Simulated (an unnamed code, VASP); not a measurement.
# SiO2 in VASP and in the unnamed code

File INCAR:

```
PREC = Accurate
ENCUT = 520
EDIFF = 1E-6
ISMEAR = 0
SIGMA = 0.05
LREAL = False
LASPH = True
NELM = 80
ALGO = Normal
ISIF = 2
LWAVE = False
LCHARG = False
GGA = CA
NBANDS = 25
```

File KPOINTS:

```
regular mesh
0
Gamma
  6 6 10
```

File POSCAR:

```
SiO2
1.0
    3.7361325640      0.0000000000      0.0000000000
    0.0000000000      3.7361325640      0.0000000000
    0.0000000000      0.0000000000      2.8704706490
Si O
2 4
Direct
    0.5000000000      0.5000000000      0.5000000000
    0.0000000000      0.0000000000      0.0000000000
    0.6944252994      0.6944252994      0.0000000000
    0.1944252994      0.8055747006      0.5000000000
    0.3055747006      0.3055747006      0.0000000000
    0.8055747006      0.1944252994      0.5000000000
```

Input for the unnamed code:

```yaml
crystal:
  lattice:
    - [3.736132564, 0.0, 0.0]
    - [0.0, 3.736132564, 0.0]
    - [0.0, 0.0, 2.870470649]
  atoms:
    - { symbol: Si, position: [0.5, 0.5, 0.5] }
    - { symbol: Si, position: [0.0, 0.0, 0.0] }
    - { symbol: O, position: [0.6944252994, 0.6944252994, 0.0] }
    - { symbol: O, position: [0.1944252994, 0.8055747006, 0.5] }
    - { symbol: O, position: [0.3055747006, 0.3055747006, 0.0] }
    - { symbol: O, position: [0.8055747006, 0.1944252994, 0.5] }
basis:
  ecutwfc: 520.0
kpoints:
  mp_grid: { grid: [6, 6, 10] }
hamiltonian:
  xc: lda
  pseudopotentials: { kind: paw, paw: { folder: soft_1 } }
scf:
  occupations: { method: gaussian, width: 0.05 }
output:
  forces: true
  stress: true
  eigenvalues: true
```

Alike in both runs: task single point; functional LDA; k mesh 6 × 6 × 10; occupations gaussian, width 0.05 eV; no spin polarisation.

```csv
,VASP,unnamed code
version,VASP 6.6.1,unnamed code
potentials or method,"VASP PAW LDA potentials, release 64 (Si, O), cutoff 520 eV","scalar-relativistic, plane waves, PAW"
valence electrons in the cell,32,32
```

```tsv
	VASP	unnamed code	unnamed code less VASP
gap on the k mesh at the Fermi level (eV)	4.98	5.04	+0.057
least direct gap on the mesh (eV)	4.98	5.04	+0.057
rms of the force components (eV/Å)	0.227	0.251	+0.0240
```

LDA's correlation is that of Perdew and Zunger in VASP and of Perdew and Wang (1992) in the unnamed code. Atom by atom the forces differ by 0.024 eV/Å (rms over components).

Time and hardware:

- unnamed code: 4.4 s of wall time on 2 threads of an Arm Neoverse N1, started by `dft run input.yaml --threads 2 --pin off --max-ram 4096MiB --backend cpu --events-out ev --progress --plain --runs-dir out`.

Each run was timed once on a host shared with other jobs, which can slow it. A time includes anything else that the run computed. The unnamed code was a development build.
